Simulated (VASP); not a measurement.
The system is Mg5Zn11O16.

```
O Mg Zn
1.0
     8.49880    0.00000    0.00000
     0.00000    8.49880    0.00000
     0.00000    0.00000    8.49880
O Mg Zn
32 10 22
Direct
  0.24802 0.99514 0.99939
  0.25028 0.99939 0.50056
  0.24980 0.49787 0.00307
  0.24995 0.49604 0.50341
  0.75023 0.99717 0.99792
  0.75273 0.99751 0.50291
  0.74792 0.50208 0.99620
  0.74574 0.49555 0.49859
  0.00054 0.25419 0.00122
  0.00407 0.24879 0.49716
  0.99523 0.74915 0.00074
  0.00104 0.75255 0.49695
  0.49939 0.24915 0.99828
  0.49610 0.24326 0.49979
  0.50145 0.74837 0.99742
  0.49972 0.75098 0.49937
  0.00325 0.99430 0.24415
  0.99802 0.00063 0.75053
  0.99529 0.49886 0.24419
  0.99893 0.49905 0.75153
  0.50205 0.00425 0.24849
  0.49779 0.99955 0.75057
  0.49646 0.50296 0.24940
  0.50008 0.49587 0.75328
  0.25139 0.24646 0.24551
  0.24765 0.24802 0.74699
  0.24855 0.75139 0.24849
  0.25036 0.74558 0.74616
  0.75174 0.24689 0.25298
  0.75268 0.25196 0.75084
  0.75419 0.75010 0.24813
  0.75381 0.74970 0.74711
  0.00103 0.00358 0.00446
  0.99609 0.50172 0.00147
  0.99979 0.50071 0.49709
  0.49834 0.00047 0.99981
  0.49939 0.50309 0.99743
  0.24601 0.24649 0.99848
  0.25392 0.00258 0.24919
  0.25214 0.00227 0.74907
  0.75600 0.00344 0.25102
  0.00294 0.25031 0.75055
  0.00255 0.00033 0.49887
  0.49854 0.99924 0.50178
  0.49985 0.50041 0.49781
  0.25039 0.25118 0.50348
  0.24678 0.75322 0.00033
  0.24716 0.74901 0.49740
  0.75070 0.24948 0.00135
  0.75479 0.24865 0.50141
  0.74937 0.74921 0.00128
  0.75070 0.75341 0.50173
  0.24719 0.50094 0.24787
  0.25092 0.50038 0.75102
  0.75074 0.99794 0.74708
  0.74878 0.50153 0.24580
  0.74748 0.49940 0.74968
  0.00094 0.25115 0.25191
  0.00093 0.75177 0.24809
  0.00014 0.75189 0.74919
  0.49973 0.24984 0.24840
  0.50067 0.25070 0.75086
  0.49749 0.75080 0.24917
  0.49754 0.75097 0.75179
```

| Item | Value |
| --- | --- |
| Program | VASP 6.6.1 |
| Task | relaxation of volume and atoms at fixed shape |
| Functional | PBEsol |
| Potentials or basis | VASP PAW PBE potentials, release 64 (O, Mg, Zn) |
| Cutoff | 600 eV |
| k mesh | 1 × 1 × 1, shifted |
| Occupations | fermi-dirac, width 0.05 eV |
| Spin | no spin polarisation |

At the start: pressure 1.0 GPa; volume 9.59 Å³/atom.

**Question.** Where does the relaxation end?

**Answer.** Over 10 steps the energy falls by 7.3 meV/atom and the volume is 9.62 Å³/atom (+0.3 %); space group P1 (No. 1, to 0.1 Å) before and after.

Step by step:
```tsv
step	energy change (eV)	largest force (eV/Å)	pressure (GPa)	volume (Å³)
1	0.0000	0.8574	1.02	613.86
2	-0.3580	0.2837	-0.88	619.31
3	-0.3708	0.2607	-1.26	620.55
4	-0.4402	0.1608	0.40	614.49
5	-0.4409	0.1504	0.62	613.75
6	-0.4598	0.0669	0.02	615.69
7	-0.4603	0.0713	-0.06	616.00
8	-0.4648	0.0382	-0.04	615.96
9	-0.4665	0.0426	-0.03	615.92
10	-0.4682	0.0276	0.03	615.68
```

Final structure:
```cif
data_structure
_symmetry_space_group_name_H-M 'P 1'
_symmetry_Int_Tables_number 1
_cell_length_a 8.5072
_cell_length_b 8.5072
_cell_length_c 8.5072
_cell_angle_alpha 90.000
_cell_angle_beta 90.000
_cell_angle_gamma 90.000
_cell_volume 615.68
loop_
_atom_site_label
_atom_site_type_symbol
_atom_site_fract_x
_atom_site_fract_y
_atom_site_fract_z
_atom_site_occupancy
O1 O 0.25034 0.00275 0.99996 1
O2 O 0.25024 0.99954 0.49926 1
O3 O 0.24939 0.49767 0.99965 1
O4 O 0.24770 0.49974 0.49897 1
O5 O 0.75000 0.99994 0.00288 1
O6 O 0.75086 0.99989 0.49763 1
O7 O 0.74938 0.50011 0.99979 1
O8 O 0.75163 0.49971 0.49907 1
O9 O 0.00250 0.25078 0.99634 1
O10 O 0.00032 0.25303 0.50188 1
O11 O 0.99935 0.74949 0.99899 1
O12 O 0.99981 0.74731 0.49966 1
O13 O 0.49756 0.25064 0.99930 1
O14 O 0.49995 0.25006 0.50007 1
O15 O 0.49977 0.74935 0.99899 1
O16 O 0.50006 0.74931 0.49980 1
O17 O 0.00015 0.00001 0.24686 1
O18 O 0.00274 0.00237 0.75201 1
O19 O 0.99934 0.50011 0.24903 1
O20 O 0.99928 0.49722 0.74926 1
O21 O 0.50029 0.99976 0.24690 1
O22 O 0.49802 0.99955 0.75204 1
O23 O 0.49972 0.50016 0.24731 1
O24 O 0.49942 0.49964 0.75148 1
O25 O 0.25017 0.24681 0.24771 1
O26 O 0.24738 0.24658 0.75174 1
O27 O 0.25001 0.75254 0.24954 1
O28 O 0.24963 0.75197 0.74916 1
O29 O 0.75016 0.24739 0.25005 1
O30 O 0.75170 0.24904 0.74938 1
O31 O 0.74969 0.75266 0.25017 1
O32 O 0.74983 0.75057 0.74888 1
Mg1 Mg 0.99957 0.99940 0.99934 1
Mg2 Mg 0.99884 0.50078 0.99962 1
Mg3 Mg 0.99965 0.50012 0.49868 1
Mg4 Mg 0.50084 0.99966 0.99914 1
Mg5 Mg 0.49981 0.50049 0.99929 1
Mg6 Mg 0.25003 0.25027 0.99983 1
Mg7 Mg 0.25036 0.99956 0.25048 1
Mg8 Mg 0.25062 0.99910 0.74850 1
Mg9 Mg 0.75024 0.00003 0.25071 1
Mg10 Mg 0.99931 0.24972 0.74879 1
Zn1 Zn 0.00059 0.00000 0.49963 1
Zn2 Zn 0.50067 0.99965 0.49966 1
Zn3 Zn 0.49955 0.49945 0.49939 1
Zn4 Zn 0.25008 0.24970 0.50005 1
Zn5 Zn 0.24978 0.75063 0.99936 1
Zn6 Zn 0.25013 0.74905 0.49930 1
Zn7 Zn 0.75021 0.24994 0.99973 1
Zn8 Zn 0.75016 0.24991 0.49956 1
Zn9 Zn 0.74947 0.75008 0.99954 1
Zn10 Zn 0.74992 0.74950 0.49934 1
Zn11 Zn 0.24970 0.49963 0.24897 1
Zn12 Zn 0.24899 0.49900 0.74960 1
Zn13 Zn 0.75049 0.99971 0.74970 1
Zn14 Zn 0.74939 0.49999 0.24969 1
Zn15 Zn 0.74955 0.49958 0.74931 1
Zn16 Zn 0.00046 0.24992 0.24897 1
Zn17 Zn 0.99974 0.75030 0.24929 1
Zn18 Zn 0.99974 0.74968 0.74892 1
Zn19 Zn 0.49999 0.24948 0.24940 1
Zn20 Zn 0.49960 0.24950 0.75006 1
Zn21 Zn 0.49994 0.74999 0.24942 1
Zn22 Zn 0.49968 0.74933 0.74920 1
```

Caveat: the PAW data sets were made with another functional, which shifts forces and pressure a little.

Timing: the PBEsol cell relaxation behind this (64 atoms in its input) needed 38 min of wall time on one NVIDIA H100 GPU, with one MPI rank of AMD EPYC 7R13 (Zen 3). Command: `mpirun -np 1 vasp_std > vasp.out`. The host and GPU were shared, so the time is rough.
